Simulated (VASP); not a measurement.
The system is LaTlS2.

```
Tl S La
1.0
     4.19012    0.00000    0.00000
     0.00000    4.19012    0.00000
     0.00000    0.00000    5.86367
Tl S La
1 2 1
Direct
  0.00000 0.00000 0.00000
  0.00000 0.00000 0.50000
  0.50000 0.50000 0.00000
  0.50000 0.50000 0.50000
```

* Program: VASP 6.6.1
* Task: relaxation of cell and atoms
* Functional: r2SCAN
* Dispersion: rVV10
* Potentials or basis: VASP PAW PBE potentials, release 64 (Tl_d, S, La)
* Cutoff: 600 eV
* k mesh: 6 × 6 × 4
* Occupations: fermi-dirac, width 0.03 eV
* Spin: no spin polarisation

At the start: pressure 2.2 GPa; volume 25.74 Å³/atom.

Problem. Where does the relaxation end?

Solution. Over 4 steps the energy falls by 6.6 meV/atom and the volume is 26.74 Å³/atom (+3.9 %); space group P4/mmm (No. 123, to 0.1 Å) before and after.

Step by step:
| step | energy change (eV) | largest force (eV/Å) | pressure (GPa) | volume (Å³) |
| --- | --- | --- | --- | --- |
| 1 | 0.0000 | 0.0000 | 2.16 | 102.95 |
| 2 | -0.0234 | 0.0000 | -0.66 | 108.21 |
| 3 | -0.0260 | 0.0000 | -0.01 | 106.90 |
| 4 | -0.0266 | 0.0000 | 0.01 | 106.96 |

Final structure:
```
Tl S La
1.0
     4.25211    0.00000    0.00000
     0.00000    4.25211    0.00000
     0.00000    0.00000    5.91578
Tl S La
1 2 1
Direct
  0.00000 0.00000 0.00000
  0.00000 0.00000 0.50000
  0.50000 0.50000 0.00000
  0.50000 0.50000 0.50000
```

Caveat: the PAW data sets were made with another functional, which shifts forces and pressure a little.

Cost: the VASP run behind this (4 atoms in its input) took 11 min (wall time) on one MPI rank of Intel Xeon 6975P-C (Granite Rapids). Command: `mpirun -np 1 vasp_std > vasp.out`. The host was shared with other jobs.
